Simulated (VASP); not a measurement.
# BN (P6_3/mmc) in VASP: single point with r2SCAN

Aim: the single point of BN with r2SCAN.

Program: VASP 6.6.1. These are calculated values, not measurements. Logs are shortened: lines on timing, memory, paths and dates and some standing lists are left out, and cuts for length are marked.

## Step 1: The cell of the first run

It takes space group P6_3/mmc (No. 194, hexagonal). The conventional cell has a = 2.541 Å, b = 2.541 Å, c = 4.203 Å, α = 90.00°, β = 90.00°, γ = 120.00°. B (site symmetry -6m2) has 3 N at 1.47 Å within 2.0 Å. N (site symmetry -6m2) has 3 B at 1.47 Å within 2.0 Å.

## Step 2: Single point, r2SCAN (atoms moved along the polar distortion)

Input file POSCAR:

```
BN
1.0
    2.5405666218      0.0000000000      0.0000000000
   -1.2702833109      2.2001952345      0.0000000000
    0.0000000000      0.0000000000      4.2026461117
B N
2 2
Direct
    0.3333333333      0.6666666667     -0.0630000000
    0.6666666667      0.3333333333      0.4370000000
    0.3333333333      0.6666666667      0.4370000000
    0.6666666667      0.3333333333      0.9370000000
```

Input file INCAR.step1:

```
SYSTEM = BN
  PREC = Accurate
  ENCUT = 660
  ISMEAR = 0
  SIGMA = 0.01
  LREAL = .False.
  LASPH = .True.
  NELM = 120
  NBANDS = 16
  GGA = PE
  ALGO = Normal
  EDIFF = 1E-5
  LWAVE = .True.
  LCHARG = .False.
  GGA_COMPAT = .False.
```

Input file INCAR.step2:

```
SYSTEM = BN
  PREC = Accurate
  ENCUT = 660
  EDIFF = 1E-6
  ISMEAR = 0
  SIGMA = 0.01
  LREAL = .False.
  LASPH = .True.
  NELM = 120
  ALGO = Normal
  ISIF = 2
  LWAVE = .False.
  LCHARG = .False.
  METAGGA = R2SCAN
  LMIXTAU = .True.
  NBANDS = 16
  ISTART = 1
  GGA_COMPAT = .False.
```

Input file KPOINTS:

```
regular mesh
0
Gamma
  12 12 6
  0 0 0
```

Potentials or basis: VASP PAW PBE potentials, release 64 (B, N).

Command:

```
> cat potpaw_PBE.64/B/POTCAR potpaw_PBE.64/N/POTCAR > POTCAR
> cp INCAR.step1 INCAR
> mpirun -np 1 vasp_std > vasp.out
> cp INCAR.step2 INCAR
> mpirun -np 1 vasp_std > vasp.out
```

OUTCAR:

```text
SYSTEM = BN
   PREC = Accurate
   ENCUT = 660
   EDIFF = 1E-6
   ISMEAR = 0
   LREAL = .False.
   LASPH = .True.
   NELM = 120
   ISIF = 2
   METAGGA = R2SCAN
   ISTART = 1

 ion  position               nearest neighbor table
   1  0.333  0.667  0.937-   4 1.47   4 1.47   4 1.47
   2  0.667  0.333  0.437-   3 1.47   3 1.47   3 1.47
   3  0.333  0.667  0.437-   2 1.47   2 1.47   2 1.47
   4  0.667  0.333  0.937-   1 1.47   1 1.47   1 1.47

  LATTYP: Found a hexagonal cell.
 ALAT       =     2.5405666218
 C/A-ratio  =     1.6542160617

  Lattice vectors:

 A1 = (   2.5405666218,   0.0000000000,   0.0000000000)
 A2 = (  -1.2702833109,   2.2001952345,   0.0000000000)
 A3 = (   0.0000000000,   0.0000000000,   4.2026461117)

Analysis of symmetry for initial positions (statically):
=====================================================================
 Subroutine PRICEL returns:
 Original cell was already a primitive cell.

 Routine SETGRP: Setting up the symmetry group for a
 hexagonal supercell.

 Subroutine GETGRP returns: Found 24 space group operations
 (whereof  6 operations were pure point group operations)
 out of a pool of 24 trial point group operations.

The static configuration has the point symmetry C_3v.
 The point group associated with its full space group is D_6h.

Analysis of symmetry for dynamics (positions and initial velocities):
=====================================================================
 Subroutine PRICEL returns:
 Original cell was already a primitive cell.

 Routine SETGRP: Setting up the symmetry group for a
 hexagonal supercell.

 Subroutine GETGRP returns: Found 24 space group operations
 (whereof  6 operations were pure point group operations)
 out of a pool of 24 trial point group operations.

The dynamic configuration has the point symmetry C_3v.
 The point group associated with its full space group is D_6h.

 Subroutine INISYM returns: Found 24 space group operations
 (whereof  6 operations are pure point group operations),
 and found     1 'primitive' translations

----------------------------------------------------------------------------------------

                                     Primitive cell

  volume of cell :      23.4917

  direct lattice vectors                    reciprocal lattice vectors
     2.540566622  0.000000000  0.000000000     0.393612980  0.227252560  0.000000000
    -1.270283311  2.200195235  0.000000000     0.000000000  0.454505120  0.000000000
     0.000000000  0.000000000  4.202646112     0.000000000  0.000000000  0.237945326

  length of vectors
     2.540566622  2.540566622  4.202646112     0.454505120  0.454505120  0.237945326

  position of ions in fractional coordinates (direct lattice)
     0.333333333  0.666666667  0.937000000
     0.666666667  0.333333333  0.437000000
     0.333333333  0.666666667  0.437000000
     0.666666667  0.333333333  0.937000000

  ion indices of the primitive-cell ions
   primitive index   ion index
                 1           1
                 2           2
                 3           3
                 4           4

----------------------------------------------------------------------------------------

 KPOINTS: regular mesh

Automatic generation of k-mesh.
 Grid dimensions read from file:
 generate k-points for:   12   12    6

 Generating k-lattice:

  Cartesian coordinates                     Fractional coordinates (reciprocal lattice)
     0.032801082  0.018937713  0.000000000     0.083333333  0.000000000  0.000000000
     0.000000000  0.037875427  0.000000000     0.000000000  0.083333333  0.000000000
     0.000000000  0.000000000  0.039657554     0.000000000  0.000000000  0.166666667

  Length of vectors
     0.037875427  0.037875427  0.039657554

  Shift w.r.t. Gamma in fractional coordinates (k-lattice)
     0.000000000  0.000000000  0.000000000

 Subroutine IBZKPT returns following result:
 ===========================================

 Found     76 irreducible k-points:

 Following reciprocal coordinates:
            Coordinates               Weight
  0.000000  0.000000  0.000000      1.000000
  0.083333 -0.000000  0.000000      6.000000
  0.166667  0.000000  0.000000      6.000000
  0.250000  0.000000  0.000000      6.000000
  0.333333 -0.000000  0.000000      6.000000
  0.416667  0.000000  0.000000      6.000000
[... 16 lines left out ...]
  0.250000  0.000000  0.166667     12.000000
  0.333333 -0.000000  0.166667     12.000000
 [... further k-points ...]
   k-points           NKPTS =     76   k-points in BZ     NKDIM =     76   number of bands    NBANDS=     16
   number of dos      NEDOS =    301   number of ions     NIONS =      4
   total plane-waves  NPLWV =  20736
   dimension x,y,z NGX =    24 NGY =   24 NGZ =   36
   dimension x,y,z NGXF=    48 NGYF=   48 NGZF=   72
   ions per type =               2   2
   NGX,Y,Z   is equivalent  to a cutoff of  15.70, 15.70, 14.24 a.u.
   NGXF,Y,Z  is equivalent  to a cutoff of  31.41, 31.41, 28.48 a.u.
 SYSTEM =  BN
   PREC   = accura    normal or accurate (medium, high low for compatibility)
   ISTART =      1    job   : 0-new  1-cont  2-samecut
   ICHARG =      0    charge: 1-file 2-atom 10-const
   ISPIN  =      1    spin polarized calculation?
   LNONCOLLINEAR =      F non collinear calculations
   LSORBIT =      F    spin-orbit coupling
   LASPH  =      T    aspherical Exc in radial PAW
   ENCUT  =  660.0 eV  48.51 Ry    6.96 a.u.   5.32  5.32  8.80*2*pi/ulx,y,z
   NELM   =    120;   NELMIN=  2; NELMDL=  0     # of ELM steps
   EDIFF  = 0.1E-05   stopping-criterion for ELM
   LREAL  =      F    real-space projection
   EDIFFG = 0.1E-04   stopping-criterion for IOM
   NSW    =      0    number of steps for IOM
   IBRION =     -1    ionic relax: 0-MD 1-quasi-New 2-CG
   NFREE  =      0    steps in history (QN), initial steepest desc. (CG)
   ISIF   =      2    stress and relaxation
   ISYM   =      2    0-nonsym 1-usesym 2-fastsym
   POTIM  = 0.5000    time-step for ionic-motion
   TEBEG  =    0.0;   TEEND  =   0.0 temperature during run
   PSTRESS=    0.0 pullay stress
   NELECT =      16.0000    total number of electrons
   NUPDOWN=      -1.0000    fix difference up-down
   EMIN   =  10.00;   EMAX   =-10.00  energy-range for DOS
   EFERMI =   0.00;   METHOD = LEGACY
   ISMEAR =     0;   SIGMA  =   0.01  broadening in eV -4-tet -1-fermi 0-gaus
   EFERMI_NEDOS =   21; number of points for ismear=-14 and -15
   IALGO  =     38    algorithm
   IMIX   =      4    mixing-type and parameters
     AMIX     =   0.40;   BMIX     =  1.00
     AMIX_MAG =   1.60;   BMIX_MAG =  1.00
  volume/ion in A,a.u.               =       5.87        39.63
  Fermi-wavevector in a.u.,A,eV,Ry     =   1.440378  2.721921 28.227872  2.074690
  Thomas-Fermi vector in A             =   2.559129
   LORBIT       =      0    0 simple, 1 ext, 2 COOP (PROOUT), +10 PAW based schemes
   METAGGA = R2SCAN    functional components
   LHFCALC =     F    Hartree Fock is set to
   AEXX    =    0.0000 exact exchange contribution
   IVDW    =     0    specifies the selected vdW correction
   LEPSILON=     F    determine dielectric tensor
   LRPA    =     F    only Hartree local field effects (RPA)
 non-spin polarized calculation
 Gauss-broadening in eV      SIGMA  =   0.01
  energy-cutoff  :      660.00
  volume of cell :       23.49
 maximum number of plane-waves:       922
 NGX is ok and might be reduce to    24

 number of electron      16.0000000 magnetization

 Free energy of the ion-electron system (eV)
  ---------------------------------------------------
  ext. energy  EPLUGINS =         0.00000000
  ---------------------------------------------------
  free energy    TOTEN  =       -36.40216054 eV

  energy without entropy =      -36.40216054  energy(sigma->0) =      -36.40216054

 E-fermi :   8.8957     XC(G=0): -13.6251

 val. band max:        8.8036416351   @ k =   0.0833   0.0833   0.0000
 cond. band min:      12.6359676506   @ k =   0.5000   0.0000   0.3333
 fundamental gap:      3.8323260156
 Fermi energy:         8.8956961379

 k-point     1 :       0.0000    0.0000    0.0000
  band No.  band energies     occupation
      1     -14.1208      2.00000
      2      -9.8551      2.00000
      3      -3.0783      2.00000
      4       4.2874      2.00000
      5       4.2874      2.00000
      6       5.7901      2.00000
[... 8 lines left out ...]
     15      19.4466      0.00000
     16      23.5883      0.00000

 k-point     2 :       0.0833   -0.0000    0.0000
  band No.  band energies     occupation
      1     -13.9693      2.00000
      2      -9.7496      2.00000
      3      -2.8929      2.00000
      4       3.6405      2.00000
      5       3.9880      2.00000
      6       5.2765      2.00000
[... 8 lines left out ...]
     15      20.0261      0.00000
     16      23.2829      0.00000

 k-point     3 :       0.1667    0.0000    0.0000
  band No.  band energies     occupation
      1     -13.5200      2.00000
      2      -9.4487      2.00000
      3      -2.3429      2.00000
      4       2.0549      2.00000
      5       3.2780      2.00000
      6       3.9602      2.00000
[... 8 lines left out ...]
     15      21.5999      0.00000
     16      22.4428      0.00000

 k-point     4 :       0.2500    0.0000    0.0000
  band No.  band energies     occupation
      1     -12.7916      2.00000
      2      -9.0136      2.00000
      3      -1.4507      2.00000
      4       0.1464      2.00000
      5       2.2641      2.00000
      6       2.4768      2.00000
[... 8 lines left out ...]
     15      22.3173      0.00000
     16      23.8144      0.00000
[... 324 lines left out ...]
 k-point    22 :       0.1667    0.0000    0.1667
  band No.  band energies     occupation
      1     -13.3474      2.00000
      2      -9.9471      2.00000
      3      -1.5415      2.00000
      4       2.2036      2.00000
      5       3.3804      2.00000
      6       3.7451      2.00000
[... 8 lines left out ...]
     15      21.3950      0.00000
     16      22.5814      0.00000

 k-point    23 :       0.2500    0.0000    0.1667
  band No.  band energies     occupation
      1     -12.6254      2.00000
      2      -9.4479      2.00000
      3      -0.9549      2.00000
      4       0.5437      2.00000
      5       1.9964      2.00000
      6       2.5851      2.00000
[... 8 lines left out ...]
     15      22.9981      0.00000
     16      23.6175      0.00000

 k-point    24 :       0.3333   -0.0000    0.1667
  band No.  band energies     occupation
      1     -11.6746      2.00000
      2      -8.9280      2.00000
      3      -1.7931      2.00000
      4       0.2154      2.00000
      5       0.7394      2.00000
      6       1.9124      2.00000
[... 8 lines left out ...]
     15      24.7003      0.00000
     16      26.0243      0.00000

 [... further k-points ...]

------------------------ aborting loop because EDIFF is reached ----------------------------------------

  FORCE on cell =-STRESS in cart. coord.  units (eV):
  Direction    XX          YY          ZZ          XY          YZ          ZX
  --------------------------------------------------------------------------------------
  -------------------------------------------------------------------------------------
  Total        0.6757094      0.6757094     11.8323732      0.0000000      0.0000000      0.0000000
  in kB       46.0846121     46.0846121    806.9893640      0.0000000      0.0000000      0.0000000
  external PRESSURE =     299.7195294 kB  Pullay stress =       0.0000000 kB

 VOLUME and BASIS-vectors are now :
 -----------------------------------------------------------------------------
  energy-cutoff  :      660.00
  volume of cell :       23.49
      direct lattice vectors                 reciprocal lattice vectors
     2.540566622  0.000000000  0.000000000     0.393612980  0.227252560  0.000000000
    -1.270283311  2.200195235  0.000000000     0.000000000  0.454505120  0.000000000
     0.000000000  0.000000000  4.202646112     0.000000000  0.000000000  0.237945326

 POSITION                                       TOTAL-FORCE (eV/Angst)
 -----------------------------------------------------------------------------------
     -0.00000      1.46680      3.93788        -0.000000      0.000000      0.000000
      1.27028      0.73340      1.83656         0.000000      0.000000      0.000000
     -0.00000      1.46680      1.83656         0.000000     -0.000000     -0.000000
      1.27028      0.73340      3.93788         0.000000      0.000000      0.000000
 -----------------------------------------------------------------------------------
    total drift:                               -0.000000      0.000000      0.000003

  FREE ENERGIE OF THE ION-ELECTRON SYSTEM (eV)
  ---------------------------------------------------
  free  energy   TOTEN  =       -36.4021605441 eV

  energy  without entropy=      -36.4021605441  energy(sigma->0) =      -36.40216054
```

Wall time 1.9 min (1 thread of Intel Xeon 8481C, shared host); peak memory 0.17 GiB.

Results:

* Free energy: -36.4022 eV
* Pressure: 30.0 GPa
* Band gap on the k mesh: 3.83 eV (least direct gap 5.63 eV)

Levels at points of the mesh, in eV from the valence-band top:
| k point | band 6 | band 7 | band 8 | band 9 | band 10 | band 11 |
| --- | --- | --- | --- | --- | --- | --- |
| (0.00, 0.00, 0.00) | -3.01 | -3.01 | -0.05 | 8.30 | 8.30 | 9.07 |
| (0.50, 0.00, 0.00) | -7.05 | -5.59 | -3.32 | 5.86 | 6.28 | 10.01 |
| (0.00, 0.00, 0.50) | -3.80 | -3.80 | -3.80 | 9.26 | 9.26 | 9.26 |
| (0.50, 0.00, 0.50) | -6.68 | -2.64 | -2.64 | 4.16 | 4.16 | 7.96 |

Caveat: the cell differs from its parent crystal (atoms moved along the polar distortion); the stress differs along the axes, from 5 to 81 GPa; the PAW data sets were made with another functional, which shifts forces and pressure a little. A k mesh can miss the band edges.
